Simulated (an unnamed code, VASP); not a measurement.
## Two plane-wave programs on Na2V2Te3

```
CELL_PARAMETERS angstrom
6.21748 0.00000 0.00000
0.00000 6.21748 0.00000
0.00000 0.00000 6.89416
ATOMIC_POSITIONS crystal
Na 0.00000 0.50000 0.50000
Na 0.50000 0.00000 0.50000
V 0.50000 0.50000 0.62197
V 0.50000 0.50000 0.37803
Te 0.00000 0.50000 0.00000
Te 0.50000 0.00000 0.00000
Te 0.50000 0.50000 0.00000
```

Alike in both runs: functional PBE; k mesh 3 × 3 × 3; occupations gaussian, width 0.2 eV; collinear spin.

The unnamed code relaxed the structure, and its values are those at the end. VASP's run is a single point on that final structure, the one shown.

```csv
,VASP,unnamed code
version,VASP 6.6.1,unnamed code
potentials or method,"VASP PAW PBE potentials, release 64 (Na_pv, V_sv, Te)","scalar-relativistic, plane waves, PAW"
plane-wave cutoff (eV),520,420
valence electrons in the cell,58,92
```

|  | VASP | unnamed code | unnamed code less VASP |
| --- | --- | --- | --- |
| gap on the k mesh at the Fermi level (eV) | none | none | - |
| pressure (GPa) | 1.6 | 0.0 | -1.60 |
| rms of the force components (eV/Å) | 1.545 | 0.001 | -1.5435 |
| net moment per atom (μB) | 0.06 | 0.07 | +0.006 |
| size of the moment on the site where the two differ most (μB) | 0.18 | 0.12 | -0.066 |

Site moments also hang on the region over which each program counts them. A gap of «none» marks a metal or a gap that the smearing closes. The functional is the same, so the differences come from potentials, cutoffs and numerics. VASP's potentials hold 58 valence electrons a cell and the unnamed code's 92, so a difference there can come from the potentials and not from the codes. The unnamed code's warnings: seeded moment not kept.

Neither program's run includes spin-orbit coupling.

Cost of the runs:

|  | unnamed code | VASP |
| --- | --- | --- |
| wall time | 5.1 min | not given |
| run on | 1 thread | 1 core |
| processor | Arm Neoverse V1 | AMD EPYC 7R43 (Zen 3) |
| launch command | `dft run input.yaml --threads 1 --pin off --max-ram 2560MiB --backend cpu --events-out ev --progress --plain --runs-dir out` | `mpirun -np 1 vasp_std > vasp.out` |

Each run was timed once on a host shared with other jobs, which can slow it. The unnamed code's time covers its whole relaxation, of 13 steps. The unnamed code was a development build.
